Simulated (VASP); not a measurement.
Wanted: the native input for a VASP 6.6.1 run.

* Task: relaxation of shape and atoms at fixed volume
* Functional: PBE
* Potentials or basis: VASP PAW PBE potentials, release 64 (Fe, S)
* Cutoff: 600 eV
* k mesh: 4 × 4 × 6
* Occupations: gaussian, width 0.05 eV
* Spin: collinear spin, zero start
* Starting moments: [0.0, 0.0, 0.0, 0.0, 0.0, 0.0] μB
* Hubbard terms: Fe d U = 4.0 eV
* Dipole correction: no
* Further INCAR settings: ALGO = Normal; EDIFF = 1e-07; IBRION = 2; EDIFFG = -0.04; NSW = 60; ISIF = 4

The structure of FeS2 lies in POSCAR:

```
FeS2
1.0
    4.4718076654      0.0000000000      0.0000000000
    0.0000000000      5.4941598203      0.0000000000
    0.0000000000      0.0000000000      3.4374554162
Fe S
2 4
Direct
    0.0000000000      0.0000000000      0.0000000000
    0.5000000000      0.5000000000      0.5000000000
    0.1933132957      0.3821159654      0.0000000000
    0.3066867043      0.8821159654      0.5000000000
    0.8066867043      0.6178840346      0.0000000000
    0.6933132957      0.1178840346      0.5000000000
```

The input as run:

INCAR

```
PREC = Accurate
ENCUT = 600
EDIFF = 1E-7
ISMEAR = 0
SIGMA = 0.05
LREAL = F
LASPH = T
NELM = 200
ALGO = Normal
ISIF = 4
LWAVE = F
LCHARG = F
ISPIN = 2
MAGMOM = 0 0 0 0 0 0
LORBIT = 11
LMAXMIX = 4
LDAU = T
LDAUTYPE = 2
LDAUL = 2 -1
LDAUU = 4 0
LDAUJ = 0 0
LDAUPRINT = 1
GGA = PE
IBRION = 2
NSW = 60
EDIFFG = -0.04
GGA_COMPAT = F
NELMIN = 4
```

KPOINTS

```
regular mesh
0
Gamma
  4 4 6
```

Potentials or basis: VASP PAW PBE potentials, release 64 (Fe, S).

Run with:

```console
$ cat potpaw_PBE.64/Fe/POTCAR potpaw_PBE.64/S/POTCAR > POTCAR
$ mpirun -np 1 vasp_std > vasp.out
```

It gave:

| Property | Result |
| --- | --- |
| Energy gained by relaxing | 0.5 meV/atom |
| Ionic steps | 2 |
| Pressure after relaxing | 0.9 GPa |
| Largest force after relaxing | 0.033 eV/Å |
| Band gap on the k mesh | 1.76 eV (least direct gap 2.24 eV) |
| Net moment | 0.00 μB per cell |
| Valence electrons inside the program's atomic spheres | Fe 7.50; S 3.68 |

Caveat: no moment was typed at the start, so none could form.

Run time: 5.4 min on 1 thread of Oxide Virtual Turin-like Processor, with other jobs on the host, peak memory 0.29 GiB.
